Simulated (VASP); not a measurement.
# I (Fd-3m) in VASP: relaxation of cell and atoms with PBE

Aim: the relaxation of cell and atoms of I with PBE.

All numbers are computed with VASP 6.6.1; they aren't measurements. Logs are shortened: lines on timing, memory, paths and dates and some standing lists are left out, and cuts for length are marked.

## (1) The cell of the first run

The structure is cubic, space group Fd-3m (No. 227). The conventional cell has a = 5.358 Å, b = 5.358 Å, c = 5.358 Å, α = 90.00°, β = 90.00°, γ = 90.00°. I (site symmetry -43m) has 4 I at 2.32 Å within 3.1 Å.

## (2) Relaxation of cell and atoms, PBE, target pressure 170 GPa, at which the enthalpy is minimised

Contents of INCAR:

```
PREC     = Accurate       # precision mode
ENCUT    = 500            # plane-wave cutoff, eV
EDIFF    = 1E-7           # SCF threshold, eV
ISMEAR   = -1             # smearing method
SIGMA    = 0.1            # smearing width, eV
LREAL    = F              # projectors in reciprocal space
LASPH    = T              # aspherical terms in the spheres
NELM     = 120            # most SCF steps
ALGO     = Normal         # electronic algorithm
ISIF     = 3              # what is computed and relaxed
LWAVE    = F              # write WAVECAR
LCHARG   = F              # write CHGCAR
GGA      = PE             # functional
IBRION   = 2              # ionic algorithm
NSW      = 32             # ionic steps
EDIFFG   = -0.005         # ionic threshold
PSTRESS  = 1700.0       
GGA_COMPAT= F            
NELMIN   = 4
```

Contents of KPOINTS:

```
Automatic mesh
0
Gamma
  13 13 13
```

Contents of POSCAR:

```
I
1.0
    0.0000000000      2.6788359246      2.6788359246
    2.6788359246      0.0000000000      2.6788359246
    2.6788359246      2.6788359246      0.0000000000
I
2
Direct
   -0.1250000000     -0.1250000000     -0.1250000000
    0.1250000000      0.1250000000      0.1250000000
```

Potentials or basis: VASP PAW PBE potentials, release 64 (I).

On the command line:

```sh
> cat potpaw_PBE.64/I/POTCAR > POTCAR
> mpirun -np 1 vasp_std > vasp.out
```

OUTCAR:

```text
PREC = Accurate
   ENCUT = 500
   EDIFF = 1E-7
   ISMEAR = -1
   LREAL = F
   LASPH = T
   NELM = 120
   ISIF = 3
   GGA = PE
   IBRION = 2
   NSW = 32
   EDIFFG = -0.005
   PSTRESS = 1700.0
   NELMIN = 4

 ion  position               nearest neighbor table
   1  0.875  0.875  0.875-   2 2.32   2 2.32   2 2.32   2 2.32
   2  0.125  0.125  0.125-   1 2.32   1 2.32   1 2.32   1 2.32

  LATTYP: Found a face centered cubic cell.
 ALAT       =     5.3576718492

  Lattice vectors:

 A1 = (   0.0000000000,   2.6788359246,   2.6788359246)
 A2 = (   2.6788359246,   0.0000000000,   2.6788359246)
 A3 = (   2.6788359246,   2.6788359246,   0.0000000000)

Analysis of symmetry for initial positions (statically):
=====================================================================
 Subroutine PRICEL returns:
 Original cell was already a primitive cell.

 Routine SETGRP: Setting up the symmetry group for a
 face centered cubic supercell.

 Subroutine GETGRP returns: Found 48 space group operations
 (whereof 12 operations were pure point group operations)
 out of a pool of 48 trial point group operations.

The static configuration has the point symmetry D_3d.
 The point group associated with its full space group is O_h .

Analysis of symmetry for dynamics (positions and initial velocities):
=====================================================================
 Subroutine PRICEL returns:
 Original cell was already a primitive cell.

 Routine SETGRP: Setting up the symmetry group for a
 face centered cubic supercell.

 Subroutine GETGRP returns: Found 48 space group operations
 (whereof 12 operations were pure point group operations)
 out of a pool of 48 trial point group operations.

The dynamic configuration has the point symmetry D_3d.
 The point group associated with its full space group is O_h .

 Subroutine INISYM returns: Found 48 space group operations
 (whereof 12 operations are pure point group operations),
 and found     1 'primitive' translations

----------------------------------------------------------------------------------------

                                     Primitive cell

  volume of cell :      38.4475

  direct lattice vectors                    reciprocal lattice vectors
     0.000000000  2.678835925  2.678835925    -0.186648236  0.186648236  0.186648236
     2.678835925  0.000000000  2.678835925     0.186648236 -0.186648236  0.186648236
     2.678835925  2.678835925  0.000000000     0.186648236  0.186648236 -0.186648236

  length of vectors
     3.788446096  3.788446096  3.788446096     0.323284228  0.323284228  0.323284228

  position of ions in fractional coordinates (direct lattice)
     0.875000000  0.875000000  0.875000000
     0.125000000  0.125000000  0.125000000

  ion indices of the primitive-cell ions
   primitive index   ion index
                 1           1
                 2           2

----------------------------------------------------------------------------------------

 KPOINTS: Automatic mesh

Automatic generation of k-mesh.
 Grid dimensions read from file:
 generate k-points for:   13   13   13

 Generating k-lattice:

  Cartesian coordinates                     Fractional coordinates (reciprocal lattice)
    -0.014357557  0.014357557  0.014357557     0.076923077  0.000000000  0.000000000
     0.014357557 -0.014357557  0.014357557     0.000000000  0.076923077  0.000000000
     0.014357557  0.014357557 -0.014357557     0.000000000  0.000000000  0.076923077

  Length of vectors
     0.024868018  0.024868018  0.024868018

  Shift w.r.t. Gamma in fractional coordinates (k-lattice)
     0.000000000  0.000000000  0.000000000

 Subroutine IBZKPT returns following result:
 ===========================================

 Found     84 irreducible k-points:

 Following reciprocal coordinates:
            Coordinates               Weight
  0.000000  0.000000  0.000000      1.000000
  0.076923  0.000000  0.000000      8.000000
  0.153846  0.000000  0.000000      8.000000
  0.230769  0.000000  0.000000      8.000000
  0.307692  0.000000  0.000000      8.000000
  0.384615  0.000000  0.000000      8.000000
[... 16 lines left out ...]
  0.384615  0.153846  0.000000     24.000000
  0.461538  0.153846  0.000000     24.000000
 [... further k-points ...]
   k-points           NKPTS =     84   k-points in BZ     NKDIM =     84   number of bands    NBANDS=     11
   number of dos      NEDOS =    301   number of ions     NIONS =      2
   total plane-waves  NPLWV =  21952
   dimension x,y,z NGX =    28 NGY =   28 NGZ =   28
   dimension x,y,z NGXF=    56 NGYF=   56 NGZF=   56
   ions per type =               2
   NGX,Y,Z   is equivalent  to a cutoff of  12.29, 12.29, 12.29 a.u.
   NGXF,Y,Z  is equivalent  to a cutoff of  24.57, 24.57, 24.57 a.u.
 SYSTEM =  unknown system
   PREC   = accura    normal or accurate (medium, high low for compatibility)
   ISTART =      0    job   : 0-new  1-cont  2-samecut
   ICHARG =      2    charge: 1-file 2-atom 10-const
   ISPIN  =      1    spin polarized calculation?
   LNONCOLLINEAR =      F non collinear calculations
   LSORBIT =      F    spin-orbit coupling
   LASPH  =      T    aspherical Exc in radial PAW
   ENCUT  =  500.0 eV  36.75 Ry    6.06 a.u.   6.91  6.91  6.91*2*pi/ulx,y,z
   NELM   =    120;   NELMIN=  4; NELMDL= -5     # of ELM steps
   EDIFF  = 0.1E-06   stopping-criterion for ELM
   LREAL  =      F    real-space projection
   EDIFFG = -.5E-02   stopping-criterion for IOM
   NSW    =     32    number of steps for IOM
   IBRION =      2    ionic relax: 0-MD 1-quasi-New 2-CG
   NFREE  =      1    steps in history (QN), initial steepest desc. (CG)
   ISIF   =      3    stress and relaxation
   ISYM   =      2    0-nonsym 1-usesym 2-fastsym
   POTIM  = 0.5000    time-step for ionic-motion
   TEBEG  =    0.0;   TEEND  =   0.0 temperature during run
   PSTRESS= 1700.0 pullay stress
   NELECT =      14.0000    total number of electrons
   NUPDOWN=      -1.0000    fix difference up-down
   EMIN   =  10.00;   EMAX   =-10.00  energy-range for DOS
   EFERMI =   0.00;   METHOD = LEGACY
   ISMEAR =    -1;   SIGMA  =   0.10  broadening in eV -4-tet -1-fermi 0-gaus
   EFERMI_NEDOS =   21; number of points for ismear=-14 and -15
   IALGO  =     38    algorithm
   IMIX   =      4    mixing-type and parameters
     AMIX     =   0.40;   BMIX     =  1.00
     AMIX_MAG =   1.60;   BMIX_MAG =  1.00
  volume/ion in A,a.u.               =      19.22       129.73
  Fermi-wavevector in a.u.,A,eV,Ry     =   1.169036  2.209159 18.594352  1.366646
  Thomas-Fermi vector in A             =   2.305515
   LORBIT       =      0    0 simple, 1 ext, 2 COOP (PROOUT), +10 PAW based schemes
   GGA     = PE    functional components
   LHFCALC =     F    Hartree Fock is set to
   AEXX    =    0.0000 exact exchange contribution
   IVDW    =     0    specifies the selected vdW correction
   LEPSILON=     F    determine dielectric tensor
   LRPA    =     F    only Hartree local field effects (RPA)
 conjugate gradient relaxation of ions
 non-spin polarized calculation
  energy-cutoff  :      500.00
  volume of cell :       38.45
 maximum number of plane-waves:       990
   NGX = 13   NGY = 13   NGZ = 13

--------------------------------------- Ionic step        1  -------------------------------------------

 number of electron      14.0000000 magnetization

 Free energy of the ion-electron system (eV)
  ---------------------------------------------------
  ext. energy  EPLUGINS =         0.00000000
  ---------------------------------------------------
  free energy    TOTEN  =        13.43711100 eV

  energy without entropy =       13.47623761  energy(sigma->0) =       13.45667431

------------------------ aborting loop because EDIFF is reached ----------------------------------------

  FORCE on cell =-STRESS in cart. coord.  units (eV):
  Direction    XX          YY          ZZ          XY          YZ          ZX
  --------------------------------------------------------------------------------------
  -------------------------------------------------------------------------------------
  Total       40.9223648     40.9223648     40.9223648      0.0000000     -0.0000000     -0.0000000
  in kB     1705.3085353   1705.3085353   1705.3085353      0.0000000     -0.0000000     -0.0000000
  external PRESSURE =       5.3085353 kB  Pullay stress =    1700.0000000 kB
[... 61 lines left out ...]
  enthalpy is  TOTEN    =        54.2364878128 eV   P V=       41.1721962276

--------------------------------------- Ionic step        3  -------------------------------------------

 number of electron      14.0000000 magnetization

 Free energy of the ion-electron system (eV)
  ---------------------------------------------------
  ext. energy  EPLUGINS =         0.00000000
  ---------------------------------------------------
  free energy    TOTEN  =        13.39808514 eV

  energy without entropy =       13.43725533  energy(sigma->0) =       13.41767024

 E-fermi :  15.4710     XC(G=0): -11.6540

 val. band max:       15.4293145858   @ k =  -0.3846   0.3077   0.0769
 cond. band min:      15.4743217010   @ k =   0.3846   0.1538   0.0769
 fundamental gap:      0.0450071152
 Fermi energy:        15.4709763741

 k-point     1 :       0.0000    0.0000    0.0000
  band No.  band energies     occupation
      1      -7.3339      2.00000
      2       7.6888      2.00000
      3       7.6888      2.00000
      4       7.6888      2.00000
      5       8.1270      2.00000
      6      11.6056      2.00000
      7      11.6056      2.00000
      8      11.6056      2.00000
      9      17.4853      0.00000
     10      19.8675      0.00000
     11      19.8675      0.00000
[... 309 lines left out ...]
 k-point    24 :       0.4615    0.1538    0.0000
  band No.  band energies     occupation
      1      -5.0691      2.00000
      2      -0.4790      2.00000
      3       4.9071      2.00000
      4       5.6727      2.00000
      5      10.6811      2.00000
      6      13.1050      2.00000
      7      14.5100      1.99987
      8      16.2226      0.00109
      9      20.0306      0.00000
     10      21.4945      0.00000
     11      21.6047      0.00000

 [... further k-points ...]

------------------------ aborting loop because EDIFF is reached ----------------------------------------

  FORCE on cell =-STRESS in cart. coord.  units (eV):
  Direction    XX          YY          ZZ          XY          YZ          ZX
  --------------------------------------------------------------------------------------
  -------------------------------------------------------------------------------------
  Total       40.8365202     40.8365202     40.8365202      0.0000000     -0.0000000      0.0000000
  in kB     1700.1072149   1700.1072149   1700.1072149      0.0000000     -0.0000000      0.0000000
  external PRESSURE =       0.1072149 kB  Pullay stress =    1700.0000000 kB
[... 17 lines left out ...]
  FREE ENERGIE OF THE ION-ELECTRON SYSTEM (eV)
  ---------------------------------------------------
  free  energy   TOTEN  =        13.3980851436 eV

  energy  without entropy=       13.4372553349  energy(sigma->0) =       13.41767024

  enthalpy is  TOTEN    =        54.2320300362 eV   P V=       40.8339448926

 reached required accuracy - stopping structural energy minimisation
```

It took 76 s on 1 thread of Intel Xeon 8481C, shared host; peak memory 0.18 GiB.

Results:

| Property | Result |
| --- | --- |
| Free energy | 13.3981 eV |
| Relaxed volume | 19.24 Å³/atom |
| Relaxed cell | a = 3.790 Å, b = 3.790 Å, c = 3.790 Å, α = 60.00°, β = 60.00°, γ = 60.00° |
| Space group after relaxing (to 0.1 Å) | Fd-3m (No. 227) |
| Energy change on relaxing (the run minimises the enthalpy) | -19.5 meV/atom |
| Ionic steps | 3 |
| Pressure after relaxing | 170.0 GPa |
| Band gap on the k mesh | zero (bands 7 and 8 overlap by 7.55 eV) |

Step by step:
| step | energy change (eV) | largest force (eV/Å) | pressure (GPa) | volume (Å³) |
| --- | --- | --- | --- | --- |
| 1 | 0.0000 | 0.0000 | 170.53 | 38.45 |
| 2 | -0.3728 | 0.0000 | 165.58 | 38.80 |
| 3 | -0.0390 | 0.0000 | 170.01 | 38.48 |

Final structure:
```
CELL_PARAMETERS angstrom
0.00000 2.67969 2.67969
2.67969 0.00000 2.67969
2.67969 2.67969 0.00000
ATOMIC_POSITIONS crystal
I 0.87500 0.87500 0.87500
I 0.12500 0.12500 0.12500
```

Caveat: the cell is relaxed towards a set pressure, so the run minimises the enthalpy, not the energy; spin-orbit coupling is left out, which moves the levels of the heavy elements.

The gap in the log of VASP goes by the Fermi energy; the results here count the filled bands.